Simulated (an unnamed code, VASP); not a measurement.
# Two plane-wave programs on Nb2SiO2

File INCAR:

```
  PREC = Accurate
  ENCUT = 600
  EDIFF = 1E-6
  ISMEAR = 0
  SIGMA = 0.2
  LREAL = False
  LASPH = True
  NELM = 120
  ALGO = Normal
  ISIF = 2
  LWAVE = False
  LCHARG = True
  GGA = PE
  LELF = True
  LVHAR = True
  NBANDS = 53
  GGA_COMPAT = False
```

Contents of KPOINTS:

```
Automatic mesh
0
Gamma
  6 6 4
```

POSCAR

```
Nb2SiO2
1.0
   -3.4513798229      0.0000000000      0.0000000000
    1.7256899114      1.7256899114     -5.3713280736
    0.0000000000     -6.9027596457      0.0000000000
Nb Si O
4 2 4
Direct
    0.6337347633      0.2674695267      0.8168673817
    0.6337347633      0.2674695267      0.3168673817
    0.3662652367      0.7325304733      0.6831326183
    0.3662652367      0.7325304733      0.1831326183
    1.0000000000      1.0000000000      1.0000000000
    0.0000000000      0.0000000000      0.5000000000
    0.7500000000      0.5000000000      0.6250000000
    0.7500000000      0.5000000000      0.1250000000
    0.2500000000      0.5000000000      0.8750000000
    0.2500000000      0.5000000000      0.3750000000
```

Input for the unnamed code:

```yaml
crystal:
  lattice:
    - [-3.4513798229, 0.0, 0.0]
    - [1.7256899114, 1.7256899114, -5.3713280736]
    - [0.0, -6.9027596457, 0.0]
  atoms:
    - { symbol: Nb, position: [0.6337347633, 0.2674695267, 0.8168673817] }
    - { symbol: Nb, position: [0.6337347633, 0.2674695267, 0.3168673817] }
    - { symbol: Nb, position: [0.3662652367, 0.7325304733, 0.6831326183] }
    - { symbol: Nb, position: [0.3662652367, 0.7325304733, 0.1831326183] }
    - { symbol: Si, position: [1.0, 1.0, 1.0] }
    - { symbol: Si, position: [0.0, 0.0, 0.5] }
    - { symbol: O, position: [0.75, 0.5, 0.625] }
    - { symbol: O, position: [0.75, 0.5, 0.125] }
    - { symbol: O, position: [0.25, 0.5, 0.875] }
    - { symbol: O, position: [0.25, 0.5, 0.375] }
basis:
  ecutwfc: 420
kpoints:
  mp_grid: { grid: [6, 6, 4] }
hamiltonian:
  xc: pbe
scf:
  occupations: { method: gaussian, width: 0.2 }
  lower_state_search: "off"
output:
  forces: true
  stress: true
  eigenvalues: true
```

Alike in both runs: task single point; functional PBE; k mesh 6 × 6 × 4; occupations gaussian, width 0.2 eV; no spin polarisation.

|  | VASP | unnamed code |
| --- | --- | --- |
| version | VASP 6.6.1 | unnamed code |
| potentials or method | VASP PAW PBE potentials, release 64 (Nb_sv, Si, O) | scalar-relativistic, plane waves, PAW |
| plane-wave cutoff (eV) | 600 | 420 |
| valence electrons in the cell | 84 | 84 |

VASP gave:

| Quantity | Value |
| --- | --- |
| gap on the k mesh at the Fermi level (eV) | none |
| pressure (GPa) | -0.3 |
| traceless stress, the component that is largest in VASP (GPa) | -0.33 |
| rms of the force components (eV/Å) | 0.016 |

What did the unnamed code give for the same quantities?

gap on the k mesh at the Fermi level (eV): none; pressure (GPa): 0.1; traceless stress, the component that is largest in VASP (GPa): -0.36; rms of the force components (eV/Å): 0.013.

Atom by atom the forces differ by 0.003 eV/Å (rms over components). A gap of «none» marks a metal or a gap that the smearing closes. The functional is the same, so the differences come from potentials, cutoffs and numerics.

Run times:

- unnamed code: 12 s of wall time on 1 thread of an Intel Xeon Platinum 8488C (Sapphire Rapids), started by `dft run input.yaml --threads 1 --pin off --max-ram 2560MiB --backend cpu --events-out ev --progress --plain --runs-dir out`.

Each run was timed once on a shared host, so it is rough. A time includes anything else that the run computed. The unnamed code was a development build. These times show the scale of the cost.
